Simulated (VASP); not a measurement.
# Lu (P6_3/mmc) in VASP: settings compared, part 2 of 2

VASP 6.6.1.

### 5 Single point, r2SCAN

Input file POSCAR:

```
Lu
1.0
    3.5031000000      0.0000000000      0.0000000000
   -1.7515500000      3.0337735920      0.0000000000
    0.0000000000      0.0000000000      5.5509000000
Lu
2
Direct
    0.6666666667      0.3333333333      0.7500000000
    0.3333333333      0.6666666667      0.2500000000
```

Input file INCAR.step1:

```
SYSTEM = Lu
PREC     = Accurate       ! precision mode
ENCUT    = 520            ! plane-wave cutoff, eV
ISMEAR   = -1             ! smearing method
SIGMA    = 0.05           ! smearing width, eV
LREAL    = .FALSE.        ! projectors in reciprocal space
LASPH    = .TRUE.         ! aspherical terms in the spheres
NELM     = 80             ! most SCF steps
NBANDS   = 32             ! bands
GGA      = PE             ! functional
ALGO     = Normal         ! electronic algorithm
EDIFF    = 1E-4           ! SCF threshold, eV
LWAVE    = .TRUE.         ! write WAVECAR
LCHARG   = .FALSE.        ! write CHGCAR
```

Input file INCAR.step2:

```
SYSTEM = Lu
PREC     = Accurate       ! precision mode
ENCUT    = 520            ! plane-wave cutoff, eV
EDIFF    = 1E-6           ! SCF threshold, eV
ISMEAR   = -1             ! smearing method
SIGMA    = 0.05           ! smearing width, eV
LREAL    = .FALSE.        ! projectors in reciprocal space
LASPH    = .TRUE.         ! aspherical terms in the spheres
NELM     = 80             ! most SCF steps
ALGO     = Normal         ! electronic algorithm
ISIF     = 2              ! what is computed and relaxed
LWAVE    = .FALSE.        ! write WAVECAR
LCHARG   = .FALSE.        ! write CHGCAR
METAGGA  = R2SCAN         ! meta-GGA
LMIXTAU  = .TRUE.       
NBANDS   = 32             ! bands
ISTART   = 1
```

Input file KPOINTS:

```
Automatic mesh
0
G
  5 5 3
  0 0 0
```

Potentials or basis: VASP PAW PBE potentials, release 64 (Lu).

Command:

```console
> cat potpaw_PBE.64/Lu/POTCAR > POTCAR
> cp INCAR.step1 INCAR
> mpirun -np 1 vasp_std > vasp.out
> cp INCAR.step2 INCAR
> mpirun -np 1 vasp_std > vasp.out
```

OUTCAR:

```text
SYSTEM = Lu
   PREC = Accurate
   ENCUT = 520
   EDIFF = 1E-6
   ISMEAR = -1
   LREAL = .FALSE.
   LASPH = .TRUE.
   NELM = 80
   ISIF = 2
   METAGGA = R2SCAN
   ISTART = 1

 ion  position               nearest neighbor table
   1  0.667  0.333  0.750-   2 3.43   2 3.43   2 3.43   2 3.43   2 3.43   2 3.43
   2  0.333  0.667  0.250-   1 3.43   1 3.43   1 3.43   1 3.43   1 3.43   1 3.43

  LATTYP: Found a hexagonal cell.
 ALAT       =     3.5031000000
 C/A-ratio  =     1.5845679541

  Lattice vectors:

 A1 = (   3.5031000000,   0.0000000000,   0.0000000000)
 A2 = (  -1.7515500000,   3.0337735920,   0.0000000000)
 A3 = (   0.0000000000,   0.0000000000,   5.5509000000)

Analysis of symmetry for initial positions (statically):
=====================================================================
 Subroutine PRICEL returns:
 Original cell was already a primitive cell.

 Routine SETGRP: Setting up the symmetry group for a
 hexagonal supercell.

 Subroutine GETGRP returns: Found 24 space group operations
 (whereof 12 operations were pure point group operations)
 out of a pool of 24 trial point group operations.

[... 144 lines left out ...]
  ---------------------------------------------------
  free energy    TOTEN  =       -76.08000354 eV

  energy without entropy =      -76.03938973  energy(sigma->0) =      -76.05969664

 E-fermi :   2.0787     XC(G=0): -11.5346

 val. band max:        2.0420628896   @ k =   0.2000   0.2000   0.0000
 cond. band min:       2.1085557895   @ k =   0.2000   0.2000   0.3333
 fundamental gap:      0.0664928999
 Fermi energy:         2.0787435336

 k-point     1 :       0.0000    0.0000    0.0000
  band No.  band energies     occupation
      1     -55.8043      2.00000
      2     -55.7701      2.00000
      3     -26.0776      2.00000
      4     -25.6502      2.00000
      5     -25.6501      2.00000
      6     -25.5743      2.00000
[... 339 lines left out ...]
     31       8.0037      0.00000
     32       8.4715      0.00000

------------------------ aborting loop because EDIFF is reached ----------------------------------------

  FORCE on cell =-STRESS in cart. coord.  units (eV):
  Direction    XX          YY          ZZ          XY          YZ          ZX
  --------------------------------------------------------------------------------------
  -------------------------------------------------------------------------------------
  Total        0.1165585      0.1165585     -0.0919235     -0.0000000     -0.0000000      0.0000000
  in kB        3.1655955      3.1655955     -2.4965368     -0.0000000     -0.0000000      0.0000000
  external PRESSURE =       1.2782180 kB  Pullay stress =       0.0000000 kB

 VOLUME and BASIS-vectors are now :
 -----------------------------------------------------------------------------
  energy-cutoff  :      520.00
  volume of cell :       58.99
      direct lattice vectors                 reciprocal lattice vectors
     3.503100000  0.000000000  0.000000000     0.285461448  0.164811244  0.000000000
    -1.751550000  3.033773592  0.000000000     0.000000000  0.329622488  0.000000000
     0.000000000  0.000000000  5.550900000     0.000000000  0.000000000  0.180150967

 POSITION                                       TOTAL-FORCE (eV/Angst)
 -----------------------------------------------------------------------------------
      1.75155      1.01126      4.16318        -0.000000     -0.000000      0.000000
     -0.00000      2.02252      1.38773         0.000000      0.000000      0.000000
 -----------------------------------------------------------------------------------
    total drift:                               -0.000000      0.000000     -0.000000

  FREE ENERGIE OF THE ION-ELECTRON SYSTEM (eV)
  ---------------------------------------------------
  free  energy   TOTEN  =       -76.0800035423 eV

  energy  without entropy=      -76.0393897310  energy(sigma->0) =      -76.05969664
```

Wall time 96 s (1 thread of Intel Xeon (Emerald Rapids), shared host); peak memory 0.19 GiB.

What came out:

```
Free energy            : -76.0800 eV
Pressure               : 0.1 GPa
Band gap on the k mesh : zero (bands 25 and 26 overlap by 1.25 eV)
```

Stress tensor (GPa, compression positive):
```
 0.32  0.00  0.00
 0.00  0.32  0.00
 0.00  0.00 -0.25
```

Levels at points of the mesh, in eV from the Fermi level:
| k point | band 21 | band 22 | band 23 | band 24 | band 25 | band 26 | band 27 | band 28 | band 29 | band 30 |
| --- | --- | --- | --- | --- | --- | --- | --- | --- | --- | --- |
| (0.00, 0.00, 0.00) | -5.05 | -5.03 | -5.03 | -2.39 | 0.42 | 2.49 | 2.49 | 2.82 | 3.24 | 3.24 |

Caveat: the k points lie up to 0.41 Å⁻¹ apart, too coarse for converged energies and pressures of a metal; the PAW data sets were made with another functional, which shifts forces and pressure a little; spin-orbit coupling is left out, which moves the levels of the heavy elements.

### 6 Summary

```tsv
task	level	cell	k mesh	cutoff (eV)	gap on the mesh (eV)	pressure (GPa)	relaxed volume (Å³/atom)
relaxation of cell and atoms	r2SCAN+D4	relaxed	9 × 9 × 5	600	none	0.0	29.11
relaxation of cell and atoms	r2SCAN+rVV10	relaxed	9 × 9 × 5	600	none	0.0	28.79
single point	PBEsol	as given	5 × 5 × 3	520	none	-2.7	-
single point	r2SCAN	as given	5 × 5 × 3	520	none	0.1	-
```

Alike in all rows: potentials or basis VASP PAW PBE potentials, release 64 (Lu); no spin polarisation; smearing fermi-dirac 0.05 eV.

Caveats: some runs use coarse meshes; the PAW data sets were made with another functional, which shifts forces and pressure a little; spin-orbit coupling is left out, which moves the levels of the heavy elements.

Absolute energies hang on the potentials; compare differences alone.

The gap in the log of VASP goes by the Fermi energy; the results here count the filled bands.